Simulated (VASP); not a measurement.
# GdN (Fm-3m) in VASP: notebook

Runs on GdN. Level: PBE+U. Tasks: single point.

All numbers are computed with VASP 6.6.1; they aren't measurements. Logs are shortened: lines on timing, memory, paths and dates and some standing lists are left out, and cuts for length are marked.

**1. The cell of the first run**

It takes space group Fm-3m (No. 225, cubic). Conventional cell: a = 5.002 Å, b = 5.002 Å, c = 5.002 Å, α = 90.00°, β = 90.00°, γ = 90.00°. Gd (site symmetry m-3m) has 6 N at 2.50 Å within 3.3 Å. N (site symmetry m-3m) has 6 Gd at 2.50 Å within 3.3 Å.

**2. Single point, PBE+U, collinear spin**

Contents of INCAR:

```
PREC = Accurate
ENCUT = 600
EDIFF = 1E-6
ISMEAR = 0
SIGMA = 0.1
LREAL = False
LASPH = True
NELM = 200
ALGO = Normal
ISIF = 2
LWAVE = False
LCHARG = False
ISPIN = 2
MAGMOM = 7.63 -0.15
LORBIT = 11
LMAXMIX = 6
LDAU = True
LDAUTYPE = 2
LDAUL = 3 -1
LDAUU = 6 0
LDAUJ = 0 0
LDAUPRINT = 1
GGA = PE
NBANDS = 22
GGA_COMPAT = False
```

Contents of KPOINTS:

```
Automatic mesh
0
Gamma
  14 14 14
```

Contents of POSCAR:

```
GdN
1.0
    0.0000000000      2.5009867481      2.5009867481
    2.5009867481      0.0000000000      2.5009867481
    2.5009867481      2.5009867481      0.0000000000
Gd N
1 1
Direct
    0.5000000000      0.5000000000      0.5000000000
    0.0000000000      0.0000000000      0.0000000000
```

Potentials or basis: VASP PAW PBE potentials, release 64 (Gd, N).

Started as:

```console
cat potpaw_PBE.64/Gd/POTCAR potpaw_PBE.64/N/POTCAR > POTCAR
mpirun -np 1 vasp_std > vasp.out
```

OUTCAR:

```text
PREC = Accurate
   ENCUT = 600
   EDIFF = 1E-6
   ISMEAR = 0
   LREAL = False
   LASPH = True
   NELM = 200
   ISIF = 2
   ISPIN = 2
   LORBIT = 11
   GGA = PE

 ion  position               nearest neighbor table
   1  0.500  0.500  0.500-   2 2.50   2 2.50   2 2.50   2 2.50   2 2.50   2 2.50
   2  0.000  0.000  0.000-   1 2.50   1 2.50   1 2.50   1 2.50   1 2.50   1 2.50

  LATTYP: Found a face centered cubic cell.
 ALAT       =     5.0019734962

  Lattice vectors:

 A1 = (   0.0000000000,   2.5009867481,   2.5009867481)
 A2 = (   2.5009867481,   0.0000000000,   2.5009867481)
 A3 = (   2.5009867481,   2.5009867481,   0.0000000000)

Analysis of symmetry for initial positions (statically):
=====================================================================
 Subroutine PRICEL returns:
 Original cell was already a primitive cell.

 Routine SETGRP: Setting up the symmetry group for a
 face centered cubic supercell.

 Subroutine GETGRP returns: Found 48 space group operations
 (whereof 48 operations were pure point group operations)
 out of a pool of 48 trial point group operations.

The static configuration has the point symmetry O_h .

Analysis of symmetry for dynamics (positions and initial velocities):
=====================================================================
 Subroutine PRICEL returns:
 Original cell was already a primitive cell.

 Routine SETGRP: Setting up the symmetry group for a
 face centered cubic supercell.

 Subroutine GETGRP returns: Found 48 space group operations
 (whereof 48 operations were pure point group operations)
 out of a pool of 48 trial point group operations.

The dynamic configuration has the point symmetry O_h .

Analysis of structural, dynamic, and magnetic symmetry:
=====================================================================
 Subroutine PRICEL returns:
 Original cell was already a primitive cell.

 Routine SETGRP: Setting up the symmetry group for a
 face centered cubic supercell.

 Subroutine GETGRP returns: Found 48 space group operations
 (whereof 48 operations were pure point group operations)
 out of a pool of 48 trial point group operations.

The overall configuration has the point symmetry O_h .

 Subroutine INISYM returns: Found 48 space group operations
 (whereof 48 operations are pure point group operations),
 and found     1 'primitive' translations

----------------------------------------------------------------------------------------

                                     Primitive cell

  volume of cell :      31.2870

  direct lattice vectors                    reciprocal lattice vectors
     0.000000000  2.500986748  2.500986748    -0.199921091  0.199921091  0.199921091
     2.500986748  0.000000000  2.500986748     0.199921091 -0.199921091  0.199921091
     2.500986748  2.500986748  0.000000000     0.199921091  0.199921091 -0.199921091

  length of vectors
     3.536929378  3.536929378  3.536929378     0.346273488  0.346273488  0.346273488

  position of ions in fractional coordinates (direct lattice)
[... 113 lines left out ...]
   LRPA    =     F    only Hartree local field effects (RPA)
 spin polarized calculation
 Gauss-broadening in eV      SIGMA  =   0.10
  energy-cutoff  :      600.00
  volume of cell :       31.29
 maximum number of plane-waves:      1056
   NGX = 15   NGY = 15   NGZ = 15

atom =   1  type =  1  l = 3

 onsite density matrix

spin component  1

  0.9919 -0.0000  0.0011 -0.0000  0.0000 -0.0000  0.0000
 -0.0000  0.9892 -0.0000  0.0000 -0.0000 -0.0000 -0.0000
  0.0011 -0.0000  0.9913 -0.0000  0.0000 -0.0000 -0.0000
 -0.0000  0.0000 -0.0000  0.9927 -0.0000  0.0000  0.0000
  0.0000 -0.0000  0.0000 -0.0000  0.9913 -0.0000 -0.0011
 -0.0000 -0.0000 -0.0000  0.0000 -0.0000  0.9905  0.0000
  0.0000 -0.0000 -0.0000  0.0000 -0.0011  0.0000  0.9919

spin component  2

  0.0076  0.0000  0.0033  0.0000  0.0000  0.0000  0.0000
  0.0000  0.0004  0.0000 -0.0000  0.0000  0.0000  0.0000
  0.0033  0.0000  0.0059 -0.0000  0.0000  0.0000 -0.0000
  0.0000 -0.0000 -0.0000  0.0101  0.0000 -0.0000 -0.0000
  0.0000  0.0000  0.0000  0.0000  0.0059  0.0000 -0.0033
  0.0000  0.0000  0.0000 -0.0000  0.0000  0.0034 -0.0000
  0.0000  0.0000 -0.0000 -0.0000 -0.0033 -0.0000  0.0076

 occupancies and eigenvectors

  o =  0.0004  v =  0.0000  0.0000  0.0000  0.0000  0.0000  0.0000  0.0000  0.0000 -1.0000  0.0000 -0.0000  0.0000  0.0000  0.0000      0.0000  0.0000  0.0000  0.0000  0.0000  0.0000  0.0000  0.0000  0.0000  0.0000  0.0000  0.0000  0.0000  0.0000
  o =  0.0034  v =  0.0000  0.0000  0.0000  0.0000  0.0000  0.0000  0.0000  0.0000  0.0000 -0.0001  0.0000  0.0000  1.0000  0.0000      0.0000  0.0000  0.0000  0.0000  0.0000  0.0000  0.0000  0.0000  0.0000  0.0000  0.0000  0.0000  0.0000  0.0000
  o =  0.0034  v =  0.0000  0.0000  0.0000  0.0000  0.0000  0.0000  0.0000 -0.0018  0.0000  0.0024  0.0000  0.7906 -0.0000  0.6124      0.0000  0.0000  0.0000  0.0000  0.0000  0.0000  0.0000  0.0000  0.0000  0.0000  0.0000  0.0000  0.0000  0.0000
  o =  0.0034  v =  0.0000  0.0000  0.0000  0.0000  0.0000  0.0000  0.0000 -0.6124 -0.0000  0.7906  0.0000 -0.0024  0.0001 -0.0018      0.0000  0.0000  0.0000  0.0000  0.0000  0.0000  0.0000  0.0000  0.0000  0.0000  0.0000  0.0000  0.0000  0.0000
  o =  0.0101  v =  0.0000  0.0000  0.0000  0.0000  0.0000  0.0000  0.0000 -0.0001  0.0000 -0.0000 -1.0000 -0.0000  0.0000  0.0001      0.0000  0.0000  0.0000  0.0000  0.0000  0.0000  0.0000  0.0000  0.0000  0.0000  0.0000  0.0000  0.0000  0.0000
  o =  0.0101  v =  0.0000  0.0000  0.0000  0.0000  0.0000  0.0000  0.0000 -0.7906 -0.0000 -0.6124  0.0001  0.0022 -0.0000 -0.0028      0.0000  0.0000  0.0000  0.0000  0.0000  0.0000  0.0000  0.0000  0.0000  0.0000  0.0000  0.0000  0.0000  0.0000
  o =  0.0101  v =  0.0000  0.0000  0.0000  0.0000  0.0000  0.0000  0.0000 -0.0028  0.0000 -0.0022  0.0001 -0.6124 -0.0000  0.7906      0.0000  0.0000  0.0000  0.0000  0.0000  0.0000  0.0000  0.0000  0.0000  0.0000  0.0000  0.0000  0.0000  0.0000
  o =  0.9892  v =  0.0000  1.0000 -0.0000 -0.0000  0.0000  0.0000  0.0000  0.0000  0.0000  0.0000  0.0000  0.0000  0.0000  0.0000      0.0000  0.0000  0.0000  0.0000  0.0000  0.0000  0.0000  0.0000  0.0000  0.0000  0.0000  0.0000  0.0000  0.0000
  o =  0.9905  v = -0.6124  0.0000  0.7906 -0.0000  0.0006 -0.0000  0.0005  0.0000  0.0000  0.0000  0.0000  0.0000  0.0000  0.0000      0.0000  0.0000  0.0000  0.0000  0.0000  0.0000  0.0000  0.0000  0.0000  0.0000  0.0000  0.0000  0.0000  0.0000
  o =  0.9905  v =  0.0005 -0.0000 -0.0006 -0.0000  0.7906 -0.0013  0.6124  0.0000  0.0000  0.0000  0.0000  0.0000  0.0000  0.0000      0.0000  0.0000  0.0000  0.0000  0.0000  0.0000  0.0000  0.0000  0.0000  0.0000  0.0000  0.0000  0.0000  0.0000
  o =  0.9905  v = -0.0000 -0.0000  0.0000 -0.0000  0.0010  1.0000  0.0008  0.0000  0.0000  0.0000  0.0000  0.0000  0.0000  0.0000      0.0000  0.0000  0.0000  0.0000  0.0000  0.0000  0.0000  0.0000  0.0000  0.0000  0.0000  0.0000  0.0000  0.0000
  o =  0.9927  v = -0.0000 -0.0000  0.0000  0.0111 -0.6123 -0.0000  0.7905  0.0000  0.0000  0.0000  0.0000  0.0000  0.0000  0.0000      0.0000  0.0000  0.0000  0.0000  0.0000  0.0000  0.0000  0.0000  0.0000  0.0000  0.0000  0.0000  0.0000  0.0000
  o =  0.9927  v =  0.7906  0.0000  0.6124 -0.0000  0.0000 -0.0000 -0.0000  0.0000  0.0000  0.0000  0.0000  0.0000  0.0000  0.0000      0.0000  0.0000  0.0000  0.0000  0.0000  0.0000  0.0000  0.0000  0.0000  0.0000  0.0000  0.0000  0.0000  0.0000
  o =  0.9927  v = -0.0000 -0.0000 -0.0000 -0.9999 -0.0068 -0.0000  0.0087  0.0000  0.0000  0.0000  0.0000  0.0000  0.0000  0.0000      0.0000  0.0000  0.0000  0.0000  0.0000  0.0000  0.0000  0.0000  0.0000  0.0000  0.0000  0.0000  0.0000  0.0000

 number of electron      23.0000005 magnetization       6.9999693

 Free energy of the ion-electron system (eV)
  ---------------------------------------------------
  ext. energy  EPLUGINS =         0.00000000
  ---------------------------------------------------
  free energy    TOTEN  =       -22.81760096 eV

  energy without entropy =      -22.81732299  energy(sigma->0) =      -22.81746198

 E-fermi :   3.7962     XC(G=0): -11.5285

 val. band max:        3.7947195368   @ k =   0.0714   0.0714   0.0000
 cond. band min:       3.8291862638   @ k =   0.3571   0.3571   0.0000
 fundamental gap:      0.0344667271
 Fermi energy:         3.7961901372

 spin component 1

 k-point     1 :       0.0000    0.0000    0.0000
  band No.  band energies     occupation
      1     -39.9898      1.00000
      2     -16.9842      1.00000
      3     -16.9842      1.00000
      4     -16.9842      1.00000
      5      -9.0858      1.00000
      6      -2.5703      1.00000
[... 1193 lines left out ...]
     21      13.2440      0.00000
     22      19.1705      0.00000

 [... further k-points ...]

------------------------ aborting loop because EDIFF is reached ----------------------------------------

  FORCE on cell =-STRESS in cart. coord.  units (eV):
  Direction    XX          YY          ZZ          XY          YZ          ZX
  --------------------------------------------------------------------------------------
  -------------------------------------------------------------------------------------
  Total        0.0614050      0.0614050      0.0614050      0.0000000      0.0000000      0.0000000
  in kB        3.1444877      3.1444877      3.1444877      0.0000000      0.0000000      0.0000000
  external PRESSURE =       3.1444877 kB  Pullay stress =       0.0000000 kB

 VOLUME and BASIS-vectors are now :
 -----------------------------------------------------------------------------
  energy-cutoff  :      600.00
  volume of cell :       31.29
      direct lattice vectors                 reciprocal lattice vectors
     0.000000000  2.500986748  2.500986748    -0.199921091  0.199921091  0.199921091
     2.500986748  0.000000000  2.500986748     0.199921091 -0.199921091  0.199921091
     2.500986748  2.500986748  0.000000000     0.199921091  0.199921091 -0.199921091

 POSITION                                       TOTAL-FORCE (eV/Angst)
 -----------------------------------------------------------------------------------
      2.50099      2.50099      2.50099         0.000000      0.000000      0.000000
      0.00000      0.00000      0.00000        -0.000000     -0.000000     -0.000000
 -----------------------------------------------------------------------------------
    total drift:                                0.000000      0.000000      0.000000

  FREE ENERGIE OF THE ION-ELECTRON SYSTEM (eV)
  ---------------------------------------------------
  free  energy   TOTEN  =       -22.8176009627 eV

  energy  without entropy=      -22.8173229893  energy(sigma->0) =      -22.81746198

 total charge

# of ion       s       p       d       f       tot
--------------------------------------------------
    1        2.035   5.667   0.537   6.972  15.211
    2        1.245   2.378   0.000   0.000   3.623
--------------------------------------------------
tot          3.280   8.044   0.537   6.972  18.834

 magnetization (x)

# of ion       s       p       d       f       tot
--------------------------------------------------
    1       -0.006  -0.086   0.070   6.893   6.871
    2       -0.009  -0.103   0.000   0.000  -0.112
--------------------------------------------------
tot         -0.015  -0.189   0.070   6.893   6.759
```

Run time: 4.8 min. Hardware: 1 thread of Oxide Virtual Turin-like, shared host; peak memory 0.26 GiB.

What came out:

```yaml
Free_energy: -22.8176 eV
Pressure: 0.3 GPa
Band_gap_on_the_k_mesh: zero (filled and empty bands overlap)
Net_moment: 7.00 μB per cell
Site_moments: Gd +6.87; N -0.11 μB
Valence_electrons_inside_the_program's_atomic_spheres: Gd 15.21; N 3.62
```

Levels at points of the mesh, in eV from the Fermi level:
Spin up:
| k point | band 13 | band 14 | band 15 | band 16 | band 17 | band 18 |
| --- | --- | --- | --- | --- | --- | --- |
| (0.00, 0.00, 0.00) | 0.14 | 0.14 | 0.14 | 2.55 | 2.55 | 2.55 |
| (0.50, 0.00, 0.00) | -4.24 | -2.43 | -2.43 | 5.16 | 5.87 | 5.87 |
| (0.50, 0.50, 0.00) | -1.35 | -0.37 | -0.25 | -0.25 | 6.49 | 6.52 |
Spin down:
```
           k point  band 4  band 5  band 6  band 7  band 8  band 9  band 10  band 11  band 12  band 13
(0.00, 0.00, 0.00)  -18.52  -12.93   -0.43   -0.43   -0.43    3.36     3.36     3.36     3.73     4.44
(0.50, 0.00, 0.00)  -18.62  -11.03   -4.00   -2.34   -2.34    4.41     4.78     4.78     5.09     5.09
(0.50, 0.50, 0.00)  -18.93  -12.64   -1.06   -0.52   -0.52    0.28     4.85     4.88     5.00     5.00
```

Eigenvalues of the final occupation matrices:
```tsv
site	spin	trace	eigenvalues
site 1 f	1	6.94	0.99 0.99 0.99 0.99 0.99 0.99 0.99
site 1 f	2	0.04	0.00 0.00 0.00 0.00 0.01 0.01 0.01
```

Caveat: spin-orbit coupling is left out, which moves the levels of the heavy elements; a cell with one magnetic atom can't hold antiferromagnetic order, which such compounds often take.

**3. Single point, PBE+U, collinear spin**

Contents of INCAR:

```
SYSTEM = GdN
ALGO = Normal
EDIFF = 1E-6
ENCUT = 600
GGA = PE
GGA_COMPAT = .FALSE.
ISIF = 2
ISMEAR = 0
ISPIN = 2
ISYM = 0
LASPH = .TRUE.
LCHARG = .FALSE.
LDAU = .TRUE.
LDAUJ = 0 0
LDAUL = 3 -1
LDAUPRINT = 1
LDAUTYPE = 2
LDAUU = 6 0
LMAXMIX = 6
LORBIT = 11
LREAL = .FALSE.
LWAVE = .FALSE.
MAGMOM = 7.63 -0.16
NBANDS = 22
NELM = 200
PREC = Accurate
SIGMA = 0.1
```

Contents of KPOINTS:

```
k-points
0
G
  6 6 8
  0 0 0
```

Contents of POSCAR:

```
GdN
1.0
    3.5369293785      0.0000000000      0.0000000000
    0.0000000000      3.5369293785      0.0000000000
    1.7684646893      1.7684646893      2.5009867481
Gd N
1 1
Direct
    0.5000000000      0.5000000000      0.0000000000
    0.0000000000      0.0000000000      0.0000000000
```

Potentials or basis: VASP PAW PBE potentials, release 64 (Gd, N).

Started as:

```console
cat potpaw_PBE.64/Gd/POTCAR potpaw_PBE.64/N/POTCAR > POTCAR
mpirun -np 1 vasp_std > vasp.out
```

It took 5.6 min on 1 thread of Oxide Virtual Turin-like, shared host; peak memory 0.31 GiB.

Results (log left out):

* Free energy: -22.8144 eV
* Pressure: 0.3 GPa
* Band gap on the k mesh: zero (filled and empty bands overlap)
* Net moment: 7.00 μB per cell
* Site moments: Gd +6.87; N -0.12 μB
* Valence electrons inside the program's atomic spheres: Gd 15.21; N 3.62

Levels at points of the mesh, in eV from the Fermi level:
Spin up:
| k point | band 12 | band 13 | band 14 | band 15 | band 16 | band 17 | band 18 | band 19 |
| --- | --- | --- | --- | --- | --- | --- | --- | --- |
| (0.00, 0.00, 0.00) | -6.05 | 0.24 | 0.24 | 0.24 | 2.65 | 2.65 | 2.65 | 3.34 |
| (0.50, 0.00, 0.00) | -6.01 | -4.14 | -2.33 | -2.33 | 5.26 | 5.97 | 5.97 | 6.63 |
| (0.00, 0.50, 0.00) | -6.01 | -4.14 | -2.33 | -2.33 | 5.26 | 5.97 | 5.97 | 6.63 |
| (0.50, 0.50, 0.00) | -6.09 | -1.25 | -0.27 | -0.15 | -0.15 | 6.59 | 6.62 | 7.65 |
| (0.00, 0.00, 0.50) | -6.09 | -1.25 | -0.27 | -0.15 | -0.15 | 6.59 | 6.62 | 7.65 |
| (0.50, 0.00, 0.50) | -6.01 | -4.15 | -2.33 | -2.33 | 5.26 | 5.97 | 5.97 | 6.63 |
| (0.00, 0.50, 0.50) | -6.01 | -4.15 | -2.33 | -2.33 | 5.26 | 5.97 | 5.97 | 6.63 |
| (0.50, 0.50, 0.50) | -6.09 | -1.25 | -0.27 | -0.15 | -0.15 | 6.59 | 6.62 | 7.65 |
Spin down:
```tsv
k point	band 5	band 6	band 7	band 8	band 9	band 10	band 11	band 12
(0.00, 0.00, 0.00)	-12.83	-0.33	-0.33	-0.33	3.46	3.46	3.46	3.83
(0.50, 0.00, 0.00)	-10.94	-3.90	-2.25	-2.25	4.51	4.88	4.88	5.18
(0.00, 0.50, 0.00)	-10.94	-3.90	-2.25	-2.25	4.51	4.88	4.88	5.18
(0.50, 0.50, 0.00)	-12.54	-0.96	-0.42	-0.42	0.38	4.95	4.98	5.09
(0.00, 0.00, 0.50)	-12.54	-0.96	-0.42	-0.42	0.38	4.95	4.98	5.09
(0.50, 0.00, 0.50)	-10.94	-3.90	-2.25	-2.25	4.51	4.88	4.88	5.18
(0.00, 0.50, 0.50)	-10.94	-3.90	-2.25	-2.25	4.51	4.88	4.88	5.18
(0.50, 0.50, 0.50)	-12.54	-0.96	-0.42	-0.42	0.38	4.95	4.98	5.09
```

Eigenvalues of the final occupation matrices:
```tsv
site	spin	trace	eigenvalues
site 1 f	1	6.94	0.99 0.99 0.99 0.99 0.99 0.99 0.99
site 1 f	2	0.04	0.00 0.00 0.00 0.00 0.01 0.01 0.01
```

Caveat: spin-orbit coupling is left out, which moves the levels of the heavy elements; a cell with one magnetic atom can't hold antiferromagnetic order, which such compounds often take.

The gap in the log of VASP goes by the Fermi energy; the results here count the filled bands.